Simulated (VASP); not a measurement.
A run of VASP 6.6.1:

Contents of INCAR:

```
SYSTEM = W
ALGO = Normal
DIPOL = 0.5 0.5 0.500
EDIFF = 1E-6
ENCUT = 520
GGA = PE
IDIPOL = 3
ISIF = 2
ISMEAR = -1
LASPH = .TRUE.
LCHARG = .FALSE.
LDIPOL = .TRUE.
LREAL = .FALSE.
LWAVE = .FALSE.
NBANDS = 58
NELM = 80
PREC = Accurate
SIGMA = 0.08
```

File KPOINTS:

```
k-points
0
G
  11 11 1
  0 0 0
```

POSCAR

```
W
1.0
    3.1834185694      0.0000000000      0.0000000000
    0.0000000000      3.1834185694      0.0000000000
    0.0000000000      0.0000000000     25.5503000000
W
7
Direct
    0.0000000000      0.0000000000      0.3192541729
    0.5000000000      0.5000000000      0.3745819726
    0.0000000000      0.0000000000      0.4382591146
    0.5000000000      0.5000000000      0.4999999999
    0.0000000000      0.0000000000      0.5617408847
    0.5000000000      0.5000000000      0.6254180276
    0.0000000000      0.0000000000      0.6807458277
```

Potentials or basis: VASP PAW PBE potentials, release 64 (W_sv).

The run is started by

```console
$ cat potpaw_PBE.64/W_sv/POTCAR > POTCAR
$ mpirun -np 1 vasp_std > vasp.out
```

Hardware: 1 thread of Intel(R) Xeon(R) Platinum 8259CL CPU @ 2.50GHz (Skylake/Cascade Lake), with other jobs on the host.

How long does it take, and how much memory?

It took 13 min on 1 thread of Intel(R) Xeon(R) Platinum 8259CL CPU @ 2.50GHz (Skylake/Cascade Lake) (shared host), peak memory 0.45 GiB. Counts: scf iterations 29, k points 21.
